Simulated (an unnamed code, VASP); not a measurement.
## Te: VASP beside the unnamed code

```xyz
1
Lattice="3.1522 0.0000 0.0000 0.0000 3.1522 0.0000 0.0000 0.0000 3.1522" Properties=species:S:1:pos:R:3 pbc="T T T"
Te    0.0000    0.0000    0.0000
```

Alike in both runs: task relaxation of cell and atoms; functional PBE; k mesh 13 × 13 × 13; occupations fermi-dirac, width 0.05 eV; no spin polarisation.

|  | VASP | unnamed code |
| --- | --- | --- |
| version | VASP 6.6.1 | unnamed code |
| potentials or method | VASP PAW PBE potentials, release 64 (Te) | PAW with the unnamed code's default frozen-core files, scalar-relativistic |
| plane-wave cutoff (eV) | 500 | 420 |
| valence electrons in the cell | 6 | 16 |

```csv
,VASP,unnamed code,unnamed code less VASP
relaxed volume (Å³/atom),32.74,32.77,+0.032
relaxed length of the cell vector where the two differ most in proportion (Å),3.199,3.200,+0.0010
```

VASP's potentials hold 6 valence electrons a cell and the unnamed code's 16, so a difference there can come from the potentials and not from the codes.

Spin-orbit coupling is off throughout.

Cost of the runs:

|  | VASP | unnamed code |
| --- | --- | --- |
| wall time | not given | 7.4 s |
| run on | 1 core | 1 thread |
| processor | AMD EPYC 7R13 (Zen 3) | Arm Neoverse V1 |
| launch command | `mpirun -np 1 vasp_std > vasp.out` | `dft run input.yaml --threads 1 --pin off --max-ram 3072MiB --backend cpu --events-out ev --progress --plain --runs-dir out` |

Each time is that of a single run on a shared host, so it is rough. The unnamed code's time covers its whole relaxation, of 5 steps. The unnamed code was a development build. These times show the scale of the cost.
